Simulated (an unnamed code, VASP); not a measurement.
Al7O12: VASP beside the unnamed code

```
Al O
1.0
     4.81110    0.00000    0.00000
    -2.40555    4.16654    0.00000
     0.00000    0.00000   27.99961
Al O
7 12
Direct
  0.32292 0.66667 0.24085
  0.98958 0.00001 0.27577
  0.65625 0.33334 0.28544
  0.32292 0.66667 0.35344
  0.98958 0.00001 0.36995
  0.65625 0.33334 0.43358
  0.32292 0.66667 0.44722
  0.67156 0.02510 0.24446
  0.96449 0.65689 0.24446
  0.33270 0.31803 0.24446
  0.99085 0.31228 0.32182
  0.67731 0.68900 0.32182
  0.30059 0.99874 0.32182
  0.31725 0.35477 0.40098
  0.63482 0.97292 0.40098
  0.01668 0.67234 0.40098
  0.55857 0.54087 0.48487
  0.44871 0.02812 0.48487
  0.96147 0.43102 0.48487
```

Alike in both runs: functional PBE; k mesh 9 × 9 × 1; occupations gaussian, width 0.05 eV; no spin polarisation.

The unnamed code relaxed the structure, and its values are those at the end. VASP's run is a single point on that final structure, the one shown.

|  | VASP | unnamed code |
| --- | --- | --- |
| version | VASP 6.6.1 | unnamed code |
| potentials or method | VASP PAW PBE potentials, release 64 (Al, O), cutoff 520 eV | scalar-relativistic, plane waves, PAW |
| valence electrons in the cell | 93 | 93 |

|  | VASP | unnamed code | unnamed code less VASP |
| --- | --- | --- | --- |
| gap on the k mesh at the Fermi level (eV) | none | none | - |
| rms of the force components (eV/Å) | 0.011 | 0.003 | -0.0071 |

A gap of «none» marks a metal or a gap that the smearing closes. With one functional, cell and mesh, what is left measures potentials, basis and numerics. The unnamed code's warnings: vacuum below fermi.

Cost of the runs:

|  | VASP | unnamed code |
| --- | --- | --- |
| wall time | not given | 101 s |
| run on | 1 core | 2 threads |
| processor | Intel Xeon 8259CL | AMD EPYC 7R13 (Zen 3) |
| GPUs | none | 1 NVIDIA H100 GPU |
| launch command | `mpirun -np 1 vasp_std > vasp.out` | not recorded |

Each run was timed once on a host shared with other jobs, which can slow it. The unnamed code's time covers its whole relaxation, of 9 steps. The unnamed code was a development build. These times show the scale of the cost.
